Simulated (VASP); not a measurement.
Here is a VASP 6.6.1 calculation.

The input INCAR:

```
PREC = Accurate ; ENCUT = 400
EDIFF = 1E-6 ; ISMEAR = 0
SIGMA = 0.05 ; LREAL = F
LASPH = T ; NELM = 120
ALGO = Normal ; ISIF = 2
LWAVE = F ; LCHARG = F
LDIPOL = T ; IDIPOL = 3
DIPOL = 0.5 0.5 0.390 ; GGA = PE
IVDW = 12 ; NBANDS = 26
GGA_COMPAT = F ; NELMDL = -8
```

File KPOINTS:

```
Automatic mesh
0
Gamma
  6 6 1
```

The input POSCAR:

```
CdTe
1.0
    4.6795476115      0.0000000000      0.0000000000
   -2.3397738057      4.0526071098      0.0000000000
    0.0000000000      0.0000000000     18.5598975116
Cd Te
2 2
Direct
    0.3333333333      0.6666666667      0.2710116666
    0.1111111111      1.4444444444      0.5366353723
    0.6666666667      0.3333333333      0.2424582354
    0.4444444444      1.1111111111      0.5080819412
```

Potentials or basis: VASP PAW PBE potentials, release 64 (Cd, Te).

Launch:

```console
$ cat potpaw_PBE.64/Cd/POTCAR potpaw_PBE.64/Te/POTCAR > POTCAR
$ mpirun -np 1 vasp_std > vasp.out
```

Problem. Estimate the band gap on the k mesh.

Solution. 0.55 eV.

Problem. Predict the largest force.

Solution. 0.090 eV/Å.

Problem. Predict the dispersion energy per atom.

Solution. -0.190 eV.

Forces on the atoms (eV/Å):
```
Cd  -0.002  0.006  0.081
Cd  -0.004  0.004 -0.010
Te   0.008  0.016  0.015
Te  -0.003 -0.025 -0.086
```

Caveat: the cell differs from its parent crystal (layers slid over each other); semilocal functionals underestimate gaps, and a narrow one can read as zero; spin-orbit coupling is left out, which moves the levels of the heavy elements.

The PBE+D3(BJ) single point behind this (4 atoms in its input) took 6.9 min on one MPI rank of AMD EPYC 7R13. The host was shared with other jobs, which can slow a run.
